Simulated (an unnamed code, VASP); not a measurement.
## One calculation of CdF2, two programs

POSCAR

```
CdF2
1.0
    0.0000000000      2.6825809941      2.6825809941
    2.6825809941      0.0000000000      2.6825809941
    2.6825809941      2.6825809941      0.0000000000
Cd F
1 2
Direct
    0.0000000000      0.0000000000      0.0000000000
    0.2500000000      0.2500000000      0.2500000000
    0.7500000000      0.7500000000      0.7500000000
```

File INCAR.step1:

```
PREC = Accurate
ENCUT = 520
EDIFF = 1E-5
ISMEAR = 0
SIGMA = 0.01
LREAL = F
LASPH = T
NELM = 120
ALGO = Normal
ISIF = 2
LWAVE = T
GGA = PE
NBANDS = 24
GGA_COMPAT = F
```

Contents of INCAR.step2:

```
PREC = Accurate
ENCUT = 520
EDIFF = 1E-6
ISMEAR = 0
SIGMA = 0.01
LREAL = F
LASPH = T
NELM = 120
ALGO = Normal
ISIF = 2
LWAVE = F
LCHARG = T
GGA = PE
LHFCALC = T
AEXX = 1.0
ALDAC = 0.0
AGGAC = 0.0
PRECFOCK = Normal
LELF = T
LVHAR = T
ISTART = 1
NBANDS = 24
GGA_COMPAT = F
```

Contents of KPOINTS:

```
Automatic mesh
0
Gamma
  4 4 4
```

Input for the unnamed code:

```yaml
crystal:
  lattice:
    - [0.0, 2.6825809941, 2.6825809941]
    - [2.6825809941, 0.0, 2.6825809941]
    - [2.6825809941, 2.6825809941, 0.0]
  atoms:
    - { symbol: Cd, position: [0.0, 0.0, 0.0] }
    - { symbol: F, position: [0.25, 0.25, 0.25] }
    - { symbol: F, position: [0.75, 0.75, 0.75] }
kpoints:
  mp_grid: { grid: [4, 4, 4] }
hamiltonian:
  xc: hf
scf:
  occupations: { method: fixed }
  n_extra_bands: 4
output:
  forces: true
  stress: true
  eigenvalues: true
```

Alike in both runs: task single point; functional HF; k mesh 4 × 4 × 4; no spin polarisation.

|  | VASP | unnamed code |
| --- | --- | --- |
| version | VASP 6.6.1 | unnamed code |
| potentials or method | VASP PAW PBE potentials, release 64 (Cd_sv_GW, F) | plane waves |
| plane-wave cutoff (eV) | 520 | 420 |
| occupations | gaussian, width 0.01 eV | fixed |
| valence electrons in the cell | 34 | 34 |

```tsv
	VASP	unnamed code	unnamed code less VASP
gap on the k mesh at the Fermi level (eV)	15.37	15.38	+0.010
```

VASP's potentials were made for PBE, not for HF. The unnamed code's warnings: stress exchange threshold loose, stress scf threshold loose.

The k mesh is coarse, so the values compare programs but aren't converged.

Time and hardware:

- unnamed code: 47 s of wall time on 4 threads (processor not recorded), started by `dft run input.yaml --threads 4 --pin off --max-ram 3686MiB --backend cpu --events-out ev --progress --plain --runs-dir out`.

Each time is that of a single run on a shared host, so it is rough. A run may also have computed things that aren't shown. The unnamed code was a development build.
